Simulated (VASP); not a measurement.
# CdS (rocksalt type) (Fm-3m) in VASP: further runs, part 2 of 2

VASP 6.6.1. The steps go on from the part before.

## 3. Relaxation of cell and atoms, PBE, target pressure 32 GPa, at which the enthalpy is minimised

This run uses another cell than the first one, of 16.18 Å³/atom.

INCAR

```
SYSTEM = CdS
PREC = Accurate
ENCUT = 600
EDIFF = 1E-6
ISMEAR = -1
SIGMA = 0.08
LREAL = .False.
LASPH = .True.
NELM = 60
ALGO = Normal
ISIF = 3
LWAVE = .False.
LCHARG = .False.
GGA = PE
IBRION = 2
NSW = 60
EDIFFG = -0.005
PSTRESS = 320.0
```

KPOINTS

```
regular mesh
0
Gamma
  14 14 14
  0 0 0
```

POSCAR

```
CdS
1.0
    0.0000000000      2.5290065373      2.5290065373
    2.5290065373      0.0000000000      2.5290065373
    2.5290065373      2.5290065373      0.0000000000
Cd S
1 1
Direct
    0.0000000000      0.0000000000      0.0000000000
    0.5000000000      0.5000000000      0.5000000000
```

Potentials or basis: VASP PAW PBE potentials, release 64 (Cd, S).

Launch:

```
> cat potpaw_PBE.64/Cd/POTCAR potpaw_PBE.64/S/POTCAR > POTCAR
> mpirun -np 1 vasp_std > vasp.out
```

Run time: 2 min. Hardware: 1 thread of Intel Xeon Platinum 8259CL at 2.50GHz (Skylake/Cascade Lake), shared host; peak memory 0.22 GiB.

It converged, with:

```yaml
Free_energy: -5.1527 eV
Relaxed_volume: 16.27 Å³/atom
Relaxed_cell: a = 3.584 Å, b = 3.584 Å, c = 3.584 Å, α = 60.00°, β = 60.00°, γ = 60.00°
Space_group_after_relaxing_to_0.1_Å: Fm-3m (No. 225)
Energy_change_on_relaxing_the_run_minimises_the_enthalpy: -20.0 meV/atom
Ionic_steps: 3
Pressure_after_relaxing: 32.0 GPa
```

Step by step:
| step | energy change (eV) | largest force (eV/Å) | pressure (GPa) | volume (Å³) |
| --- | --- | --- | --- | --- |
| 1 | 0.0000 | 0.0000 | 33.24 | 32.35 |
| 2 | -0.1158 | 0.0000 | 29.56 | 32.94 |
| 3 | -0.0401 | 0.0000 | 32.01 | 32.55 |

Final structure:
```cif
data_structure
_symmetry_space_group_name_H-M 'P 1'
_symmetry_Int_Tables_number 1
_cell_length_a 3.5838
_cell_length_b 3.5838
_cell_length_c 3.5838
_cell_angle_alpha 60.000
_cell_angle_beta 60.000
_cell_angle_gamma 60.000
_cell_volume 32.55
loop_
_atom_site_label
_atom_site_type_symbol
_atom_site_fract_x
_atom_site_fract_y
_atom_site_fract_z
_atom_site_occupancy
Cd1 Cd 0.00000 0.00000 0.00000 1
S1 S 0.50000 0.50000 0.50000 1
```

Levels at points of the mesh, in eV from the Fermi level:
| k point | band 6 | band 7 | band 8 | band 9 | band 10 | band 11 | band 12 | band 13 |
| --- | --- | --- | --- | --- | --- | --- | --- | --- |
| (0.00, 0.00, 0.00) | -8.65 | -1.61 | -1.61 | -1.61 | 1.86 | 8.94 | 8.94 | 8.94 |
| (0.50, 0.00, 0.00) | -8.25 | -6.21 | -0.23 | -0.23 | 2.91 | 5.34 | 5.34 | 8.69 |
| (0.50, 0.50, 0.00) | -6.88 | -6.31 | -3.51 | -3.51 | -0.11 | 5.36 | 11.17 | 12.83 |

Caveat: the cell is relaxed towards a set pressure, so the run minimises the enthalpy, not the energy.

## 4. Relaxation of cell and atoms, PBE, target pressure 32 GPa, at which the enthalpy is minimised

This run uses another cell than the first one, of 16.18 Å³/atom.

INCAR

```
SYSTEM = CdS
ALGO = Normal
EDIFF = 1E-6
EDIFFG = -0.005
ENCUT = 600
GGA = PE
IBRION = 2
ISIF = 3
ISMEAR = -1
LASPH = .TRUE.
LCHARG = .FALSE.
LREAL = .FALSE.
LWAVE = .FALSE.
NELM = 60
NSW = 32
PREC = Accurate
PSTRESS = 320.0
SIGMA = 0.08
```

KPOINTS

```
k-points
0
G
  14 14 14
  0 0 0
```

POSCAR

```
CdS
1.0
    0.0000000000      2.5292703057      2.5292703057
    2.5292703057      0.0000000000      2.5292703057
    2.5292703057      2.5292703057      0.0000000000
Cd S
1 1
Direct
    0.0000000000      0.0000000000      0.0000000000
    0.5000000000      0.5000000000      0.5000000000
```

Launch:

```
> cat potpaw_PBE.64/Cd/POTCAR potpaw_PBE.64/S/POTCAR > POTCAR
> mpirun -np 1 vasp_std > vasp.out
```

Wall time 1.9 min (1 thread of Intel Xeon Platinum 8259CL at 2.50GHz (Skylake/Cascade Lake), shared host); peak memory 0.22 GiB.

It converged, with:

| Item | Value |
| --- | --- |
| Free energy | -5.1527 eV |
| Relaxed volume | 16.27 Å³/atom |
| Relaxed cell | a = 3.584 Å, b = 3.584 Å, c = 3.584 Å, α = 60.00°, β = 60.00°, γ = 60.00° |
| Space group after relaxing (to 0.1 Å) | Fm-3m (No. 225) |
| Energy change on relaxing (the run minimises the enthalpy) | -19.0 meV/atom |
| Ionic steps | 3 |
| Pressure after relaxing | 32.0 GPa |

The path:
| step | energy change (eV) | largest force (eV/Å) | pressure (GPa) | volume (Å³) |
| --- | --- | --- | --- | --- |
| 1 | 0.0000 | 0.0000 | 33.18 | 32.36 |
| 2 | -0.1099 | 0.0000 | 29.69 | 32.92 |
| 3 | -0.0380 | 0.0000 | 32.01 | 32.55 |

Final structure:
```
CELL_PARAMETERS angstrom
0.00000 2.53412 2.53412
2.53412 0.00000 2.53412
2.53412 2.53412 0.00000
ATOMIC_POSITIONS crystal
Cd 0.00000 0.00000 0.00000
S 0.50000 0.50000 0.50000
```

Levels at points of the mesh, in eV from the Fermi level:
| k point | band 7 | band 8 | band 9 | band 10 | band 11 | band 12 |
| --- | --- | --- | --- | --- | --- | --- |
| (0.00, 0.00, 0.00) | -1.61 | -1.61 | -1.61 | 1.86 | 8.94 | 8.94 |
| (0.50, 0.00, 0.00) | -6.21 | -0.23 | -0.23 | 2.91 | 5.34 | 5.34 |
| (0.50, 0.50, 0.00) | -6.31 | -3.51 | -3.51 | -0.11 | 5.36 | 11.17 |

Caveat: the cell is relaxed towards a set pressure, so the run minimises the enthalpy, not the energy.

## 5. Single point, PBE (16.18 Å³/atom)

This run uses another cell than the first one, of 16.18 Å³/atom.

INCAR

```
PREC = Accurate ; ENCUT = 520
EDIFF = 1E-7 ; ISMEAR = -1
SIGMA = 0.08 ; LREAL = F
LASPH = T ; NELM = 80
ALGO = Normal ; ISIF = 2
LWAVE = F ; LCHARG = T
GGA = PE ; LELF = T
LVHAR = T ; NBANDS = 16
```

KPOINTS

```
regular mesh
0
Gamma
  14 14 14
```

POSCAR

```
CdS
1.0
    0.0000000000      2.5290065373      2.5290065373
    2.5290065373      0.0000000000      2.5290065373
    2.5290065373      2.5290065373      0.0000000000
Cd S
1 1
Direct
    0.0000000000      0.0000000000      0.0000000000
    0.5000000000      0.5000000000      0.5000000000
```

Potentials or basis: VASP PAW PBE potentials, release 64 (Cd, S).

Launch:

```
> cat potpaw_PBE.64/Cd/POTCAR potpaw_PBE.64/S/POTCAR > POTCAR
> mpirun -np 1 vasp_std > vasp.out
```

OUTCAR:

```text
PREC = Accurate
   ENCUT = 520
   EDIFF = 1E-7
   ISMEAR = -1
   LREAL = F
   LASPH = T
   NELM = 80
   ISIF = 2
   GGA = PE

 ion  position               nearest neighbor table
   1  0.000  0.000  0.000-   2 2.53   2 2.53   2 2.53   2 2.53   2 2.53   2 2.53
   2  0.500  0.500  0.500-   1 2.53   1 2.53   1 2.53   1 2.53   1 2.53   1 2.53

  LATTYP: Found a face centered cubic cell.
 ALAT       =     5.0580130746

  Lattice vectors:

 A1 = (   0.0000000000,   2.5290065373,   2.5290065373)
[... 640 lines left out ...]

------------------------ aborting loop because EDIFF is reached ----------------------------------------

  FORCE on cell =-STRESS in cart. coord.  units (eV):
  Direction    XX          YY          ZZ          XY          YZ          ZX
  --------------------------------------------------------------------------------------
  -------------------------------------------------------------------------------------
  Total        6.7263448      6.7263448      6.7263448      0.0000000      0.0000000      0.0000000
  in kB      333.1270179    333.1270179    333.1270179      0.0000000      0.0000000      0.0000000
  external PRESSURE =     333.1270179 kB  Pullay stress =       0.0000000 kB

 VOLUME and BASIS-vectors are now :
 -----------------------------------------------------------------------------
  energy-cutoff  :      520.00
  volume of cell :       32.35
      direct lattice vectors                 reciprocal lattice vectors
     0.000000000  2.529006537  2.529006537    -0.197706092  0.197706092  0.197706092
     2.529006537  0.000000000  2.529006537     0.197706092 -0.197706092  0.197706092
     2.529006537  2.529006537  0.000000000     0.197706092  0.197706092 -0.197706092

 POSITION                                       TOTAL-FORCE (eV/Angst)
 -----------------------------------------------------------------------------------
      0.00000      0.00000      0.00000        -0.000000     -0.000000     -0.000000
      2.52901      2.52901      2.52901         0.000000      0.000000      0.000000
 -----------------------------------------------------------------------------------
    total drift:                                0.000000      0.000000      0.000000

  FREE ENERGIE OF THE ION-ELECTRON SYSTEM (eV)
  ---------------------------------------------------
  free  energy   TOTEN  =        -5.1125138018 eV

  energy  without entropy=       -5.1108206380  energy(sigma->0) =       -5.11166722
```

OSZICAR:

```text
N       E                     dE             d eps       ncg     rms          rms(c)
DAV:   1     0.111107210908E+03    0.11111E+03   -0.97374E+03  3472   0.110E+03
DAV:   2    -0.223537083895E+01   -0.11334E+03   -0.10646E+03  4144   0.269E+02
DAV:   3    -0.566106782778E+01   -0.34257E+01   -0.34206E+01  4072   0.488E+01
DAV:   4    -0.567444260092E+01   -0.13375E-01   -0.13374E-01  4104   0.310E+00
DAV:   5    -0.567453731830E+01   -0.94717E-04   -0.94717E-04  4056   0.253E-01    0.134E+01
DAV:   6    -0.514834407489E+01    0.52619E+00   -0.73252E-01  4600   0.134E+01    0.102E+01
DAV:   7    -0.511358195620E+01    0.34762E-01   -0.24479E-01  4200   0.377E+00    0.416E+00
DAV:   8    -0.511287453597E+01    0.70742E-03   -0.30122E-02  3816   0.239E+00    0.566E-01
DAV:   9    -0.511252225957E+01    0.35228E-03   -0.32592E-03  4168   0.922E-01    0.738E-02
DAV:  10    -0.511250013370E+01    0.22126E-04   -0.22901E-04  4272   0.246E-01    0.378E-02
DAV:  11    -0.511251260950E+01   -0.12476E-04   -0.28507E-05  3760   0.550E-02    0.885E-03
DAV:  12    -0.511251404602E+01   -0.14365E-05   -0.58694E-06  4248   0.373E-02    0.604E-03
DAV:  13    -0.511251381248E+01    0.23354E-06   -0.13409E-06  4208   0.191E-02    0.136E-03
DAV:  14    -0.511251380181E+01    0.10667E-07   -0.91028E-08  2344   0.307E-03
   1 F= -.51125138E+01 E0= -.51116672E+01  d E =-.169316E-02
```

stdout:

```text
POSCAR found type information on POSCAR CdS
 POSCAR found :  2 types and       2 ions
 scaLAPACK will be used
 LDA part: xc-table for (Slater+PW92), standard interpolation
 POSCAR, INCAR and KPOINTS ok, starting setup
 FFT: planning ... GRIDC
 FFT: planning ... GRID_SOFT
 FFT: planning ... GRID
 WAVECAR not read
 entering main loop
```

It took 89 s on 1 thread of Intel Xeon 8259CL, shared host; peak memory 0.19 GiB.

Results:

```yaml
Free_energy: -5.1125 eV
Pressure: 33.3 GPa
```

Levels at points of the mesh, in eV from the Fermi level:
```csv
k point,band 7,band 8,band 9,band 10,band 11,band 12
"(0.00, 0.00, 0.00)",-1.63,-1.63,-1.63,1.90,8.94,8.94
"(0.50, 0.00, 0.00)",-6.23,-0.23,-0.23,2.90,5.32,5.32
"(0.50, 0.50, 0.00)",-6.36,-3.55,-3.55,-0.11,5.35,11.21
```

Caveat: the cell stands under pressure.

## 6. Overview

| task | cell | cutoff (eV) | pressure (GPa) |
| --- | --- | --- | --- |
| relaxation of cell and atoms | relaxed from a = 3.568 Å, angles 60.0°, 2 atoms | 600 | 0.0 |
| relaxation of cell and atoms | relaxed to 32 GPa from a = 3.577 Å, angles 60.0°, 2 atoms | 600 | 32.0 |
| single point | a = 3.577 Å, angles 60.0°, 2 atoms | 520 | 33.3 |

Alike in all rows: level PBE; potentials or basis VASP PAW PBE potentials, release 64 (Cd, S); no spin polarisation; k mesh 14 × 14 × 14; smearing fermi-dirac 0.08 eV.

Caveats: the volume moved by over 15 % at a fixed basis, so the end points are rough (at least some runs); the cell is relaxed towards a set pressure, so the run minimises the enthalpy, not the energy (at least some runs); the cell stands under pressure (at least some runs).

Absolute energies hang on the potentials; compare differences alone.
